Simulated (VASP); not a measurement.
The system is K2Sm.

```
K Sm
1.0
     0.00708    0.02094    3.73434
     6.99332   -0.04603    0.01318
    -0.07973   12.01365    0.06747
K Sm
4 2
Direct
  0.51915 0.00982 0.32647
  0.45908 0.48199 0.83311
  0.51737 0.50586 0.15441
  0.49956 0.99706 0.67196
  0.01184 0.99736 0.00891
  0.99301 0.50790 0.50514
```

* Program: VASP 6.6.1
* Task: relaxation of cell and atoms
* Functional: PBE
* Potentials or basis: VASP PAW PBE potentials, release 64 (K_sv, Sm_3), 4f in core
* Cutoff: 500 eV
* k mesh: 6 × 4 × 2
* Occupations: gaussian, width 0.2 eV
* Spin: no spin polarisation

At the start: pressure -0.1 GPa; volume 52.29 Å³/atom.

**Question.** How do energy, volume and symmetry change on relaxing?

**Answer.** Over 13 steps the energy falls by 6.9 meV/atom and the volume is 51.67 Å³/atom (-1.2 %); space group P1 (No. 1, to 0.1 Å) before and after.

Step by step:
| step | energy change (eV) | largest force (eV/Å) | pressure (GPa) | volume (Å³) |
| --- | --- | --- | --- | --- |
| 1 | 0.0000 | 0.1596 | -0.10 | 313.72 |
| 2 | -0.0057 | 0.1520 | -0.06 | 312.20 |
| 3 | -0.0179 | 0.1283 | 0.07 | 307.66 |
| 4 | -0.0188 | 0.0768 | 0.36 | 298.65 |
| 5 | -0.0224 | 0.1018 | 0.22 | 302.86 |
| 6 | -0.0284 | 0.0836 | 0.15 | 304.70 |
| 7 | -0.0365 | 0.0375 | -0.03 | 310.16 |
| 8 | -0.0365 | 0.0376 | -0.04 | 310.49 |
| 9 | -0.0383 | 0.0335 | -0.03 | 309.96 |
| 10 | -0.0403 | 0.0313 | 0.01 | 308.70 |
| 11 | -0.0403 | 0.0321 | 0.01 | 308.53 |
| 12 | -0.0409 | 0.0292 | 0.00 | 308.97 |
| 13 | -0.0417 | 0.0229 | -0.03 | 310.00 |

Final structure:
```
CELL_PARAMETERS angstrom
0.00107 0.00010 3.71851
6.93952 -0.01149 0.00149
-0.01986 12.01321 -0.00106
ATOMIC_POSITIONS crystal
K 0.51215 0.00431 0.33450
K 0.46868 0.49620 0.83269
K 0.51530 0.50264 0.16662
K 0.50260 0.99691 0.66728
Sm 0.00243 0.99833 0.99971
Sm 0.99883 0.50160 0.49920
```

Run time: the PBE cell relaxation behind this (6 atoms in its input) took 28 min of wall time on one MPI rank of Intel Xeon 6975P-C (Granite Rapids). The command was `mpirun -np 1 vasp_std > vasp.out`. The host was shared, so the time is rough.
